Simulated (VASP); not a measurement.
# NaTa3O3 (Pm-3m) in VASP: further runs, part 2 of 2

VASP 6.6.1. Earlier steps stand in the parts before.

### Step 3. Single point, PBE

This run uses another cell than the first one, of 13.99 Å³/atom.

File INCAR:

```
SYSTEM = NaTa3O3
PREC = Accurate ; ENCUT = 600
EDIFF = 1E-6 ; ISMEAR = 0
SIGMA = 0.2 ; LREAL = .False.
LASPH = .True. ; NELM = 120
ALGO = Normal ; ISIF = 2
LWAVE = .False. ; LCHARG = .False.
GGA = PE ; NBANDS = 38
GGA_COMPAT = .False.
```

File KPOINTS:

```
regular mesh
0
Gamma
  4 4 4
  0 0 0
```

File POSCAR:

```
NaTa3O3
1.0
    4.6092127286      0.0000000000      0.0000000000
    0.0000000000      4.6092127286      0.0000000000
    0.0000000000      0.0000000000      4.6092127286
Na Ta O
1 3 3
Direct
    0.0000000000      0.0000000000      0.0000000000
    0.5000000000      0.0000000000      0.0000000000
    0.0000000000      0.5000000000      0.0000000000
    0.0000000000      0.0000000000      0.5000000000
    0.5000000000      0.0000000000      0.5000000000
    0.5000000000      0.5000000000      0.0000000000
    0.0000000000      0.5000000000      0.5000000000
```

Potentials or basis: VASP PAW PBE potentials, release 64 (Na_pv, Ta_pv, O).

On the command line:

```
$ cat potpaw_PBE.64/Na_pv/POTCAR potpaw_PBE.64/Ta_pv/POTCAR potpaw_PBE.64/O/POTCAR > POTCAR
$ mpirun -np 1 vasp_std > vasp.out
```

OUTCAR:

```text
SYSTEM = NaTa3O3
   PREC = Accurate
   ENCUT = 600
   EDIFF = 1E-6
   ISMEAR = 0
   LREAL = .False.
   LASPH = .True.
   NELM = 120
   ISIF = 2
   GGA = PE

 ion  position               nearest neighbor table
   1  0.000  0.000  0.000-   2 2.30   3 2.30   4 2.30   4 2.30   3 2.30   2 2.30
   2  0.500  0.000  0.000-   1 2.30   5 2.30   6 2.30   5 2.30   6 2.30   1 2.30   3 3.26   3 3.26
                             4 3.26   4 3.26   3 3.26   4 3.26   4 3.26   3 3.26
   3  0.000  0.500  0.000-   1 2.30   6 2.30   7 2.30   7 2.30   1 2.30   6 2.30   2 3.26   4 3.26
                             2 3.26   4 3.26   4 3.26   2 3.26   4 3.26   2 3.26
   4  0.000  0.000  0.500-   1 2.30   5 2.30   7 2.30   1 2.30   7 2.30   5 2.30   2 3.26   3 3.26
                             3 3.26   3 3.26   3 3.26   2 3.26   2 3.26   2 3.26
   5  0.500  0.000  0.500-   2 2.30   4 2.30   2 2.30   4 2.30
   6  0.500  0.500  0.000-   2 2.30   3 2.30   2 2.30   3 2.30
   7  0.000  0.500  0.500-   3 2.30   4 2.30   3 2.30   4 2.30

  LATTYP: Found a simple cubic cell.
 ALAT       =     4.6092127286

  Lattice vectors:

 A1 = (   4.6092127286,   0.0000000000,   0.0000000000)
 A2 = (   0.0000000000,   4.6092127286,   0.0000000000)
 A3 = (   0.0000000000,   0.0000000000,   4.6092127286)

Analysis of symmetry for initial positions (statically):
=====================================================================
 Subroutine PRICEL returns:
 Original cell was already a primitive cell.

 Routine SETGRP: Setting up the symmetry group for a
 simple cubic supercell.

 Subroutine GETGRP returns: Found 48 space group operations
 (whereof 48 operations were pure point group operations)
 out of a pool of 48 trial point group operations.

The static configuration has the point symmetry O_h .

Analysis of symmetry for dynamics (positions and initial velocities):
=====================================================================
 Subroutine PRICEL returns:
 Original cell was already a primitive cell.
[... 126 lines left out ...]
  Thomas-Fermi vector in A             =   2.500245
   LORBIT       =      0    0 simple, 1 ext, 2 COOP (PROOUT), +10 PAW based schemes
   GGA     = PE    functional components
   LHFCALC =     F    Hartree Fock is set to
   AEXX    =    0.0000 exact exchange contribution
   IVDW    =     0    specifies the selected vdW correction
   LEPSILON=     F    determine dielectric tensor
   LRPA    =     F    only Hartree local field effects (RPA)
 non-spin polarized calculation
 Gauss-broadening in eV      SIGMA  =   0.20
  energy-cutoff  :      600.00
  volume of cell :       97.92
 maximum number of plane-waves:      3294
 NGX is ok and might be reduce to    40

 number of electron      57.9999994 magnetization

 Free energy of the ion-electron system (eV)
  ---------------------------------------------------
  ext. energy  EPLUGINS =         0.00000000
  ---------------------------------------------------
  free energy    TOTEN  =       -51.48383116 eV

  energy without entropy =      -51.41119091  energy(sigma->0) =      -51.44751104

 E-fermi :   5.3448     XC(G=0): -11.3086

 val. band max:        5.2595176249   @ k =   0.5000   0.2500   0.2500
 cond. band min:       5.3451613533   @ k =   0.5000   0.2500   0.0000
 fundamental gap:      0.0856437285
 Fermi energy:         5.3448204347

 k-point     1 :       0.0000    0.0000    0.0000
  band No.  band energies     occupation
      1     -30.6948      2.00000
      2     -30.6948      2.00000
      3     -30.6948      2.00000
      4     -30.5736      2.00000
      5     -30.5736      2.00000
      6     -30.5736      2.00000
[... 399 lines left out ...]
     37       8.5273      0.00000
     38       9.5227      0.00000

------------------------ aborting loop because EDIFF is reached ----------------------------------------

  FORCE on cell =-STRESS in cart. coord.  units (eV):
  Direction    XX          YY          ZZ          XY          YZ          ZX
  --------------------------------------------------------------------------------------
  -------------------------------------------------------------------------------------
  Total        0.0674655      0.0674655      0.0674655      0.0000000      0.0000000      0.0000000
  in kB        1.1038548      1.1038548      1.1038548      0.0000000      0.0000000      0.0000000
  external PRESSURE =       1.1038548 kB  Pullay stress =       0.0000000 kB

 VOLUME and BASIS-vectors are now :
 -----------------------------------------------------------------------------
  energy-cutoff  :      600.00
  volume of cell :       97.92
      direct lattice vectors                 reciprocal lattice vectors
     4.609212729  0.000000000  0.000000000     0.216956790  0.000000000  0.000000000
     0.000000000  4.609212729  0.000000000     0.000000000  0.216956790  0.000000000
     0.000000000  0.000000000  4.609212729     0.000000000  0.000000000  0.216956790

 POSITION                                       TOTAL-FORCE (eV/Angst)
 -----------------------------------------------------------------------------------
      0.00000      0.00000      0.00000         0.000000      0.000000      0.000000
      2.30461      0.00000      0.00000         0.000000      0.000000      0.000000
      0.00000      2.30461      0.00000         0.000000      0.000000      0.000000
      0.00000      0.00000      2.30461         0.000000      0.000000      0.000000
      2.30461      0.00000      2.30461         0.000000      0.000000      0.000000
      2.30461      2.30461      0.00000         0.000000      0.000000      0.000000
      0.00000      2.30461      2.30461         0.000000      0.000000      0.000000
 -----------------------------------------------------------------------------------
    total drift:                                0.000000      0.000000     -0.000000

  FREE ENERGIE OF THE ION-ELECTRON SYSTEM (eV)
  ---------------------------------------------------
  free  energy   TOTEN  =       -51.4838311637 eV

  energy  without entropy=      -51.4111909118  energy(sigma->0) =      -51.44751104
```

OSZICAR:

```text
N       E                     dE             d eps       ncg     rms          rms(c)
DAV:   1     0.661444342560E+03    0.66144E+03   -0.34325E+04   768   0.187E+03
DAV:   2     0.401535255419E+01   -0.65743E+03   -0.63556E+03   802   0.504E+02
DAV:   3    -0.553908678199E+02   -0.59406E+02   -0.57272E+02   894   0.140E+02
DAV:   4    -0.578957903509E+02   -0.25049E+01   -0.24642E+01   992   0.266E+01
DAV:   5    -0.579443298700E+02   -0.48540E-01   -0.48281E-01   956   0.357E+00    0.241E+01
DAV:   6    -0.524523832550E+02    0.54919E+01   -0.36411E+01   940   0.305E+01    0.116E+01
DAV:   7    -0.516083171586E+02    0.84407E+00   -0.37763E+00   914   0.107E+01    0.644E+00
DAV:   8    -0.514864495874E+02    0.12187E+00   -0.68839E-01   968   0.516E+00    0.854E-01
DAV:   9    -0.514826718753E+02    0.37777E-02   -0.65492E-02   986   0.178E+00    0.552E-01
DAV:  10    -0.514837876236E+02   -0.11157E-02   -0.60267E-03  1068   0.602E-01    0.146E-01
DAV:  11    -0.514837854181E+02    0.22055E-05   -0.61915E-04   956   0.182E-01    0.391E-02
DAV:  12    -0.514838264439E+02   -0.41026E-04   -0.10476E-04   980   0.593E-02    0.142E-02
DAV:  13    -0.514838305192E+02   -0.40753E-05   -0.22108E-05   874   0.288E-02    0.734E-03
DAV:  14    -0.514838311637E+02   -0.64453E-06   -0.90879E-06   824   0.129E-02
   1 F= -.51483831E+02 E0= -.51447511E+02  d E =-.726403E-01
```

stdout:

```text
POSCAR found type information on POSCAR NaTaO
 POSCAR found :  3 types and       7 ions
 scaLAPACK will be used
 LDA part: xc-table for (Slater+PW92), standard interpolation
 POSCAR, INCAR and KPOINTS ok, starting setup
 FFT: planning ... GRIDC
 FFT: planning ... GRID_SOFT
 FFT: planning ... GRID
 WAVECAR not read
 entering main loop
```

Run time: 60 s. Hardware: 1 thread of Intel Xeon (Emerald Rapids), shared host; peak memory 0.26 GiB.

Results:

```yaml
Free_energy: -51.4838 eV
Pressure: 0.1 GPa
Band_gap_on_the_k_mesh: zero (bands 29 and 30 overlap by 1.67 eV)
```

Caveat: spin-orbit coupling is left out, which moves the levels of the heavy elements.

The gap in the log of VASP goes by the Fermi energy; the results here count the filled bands.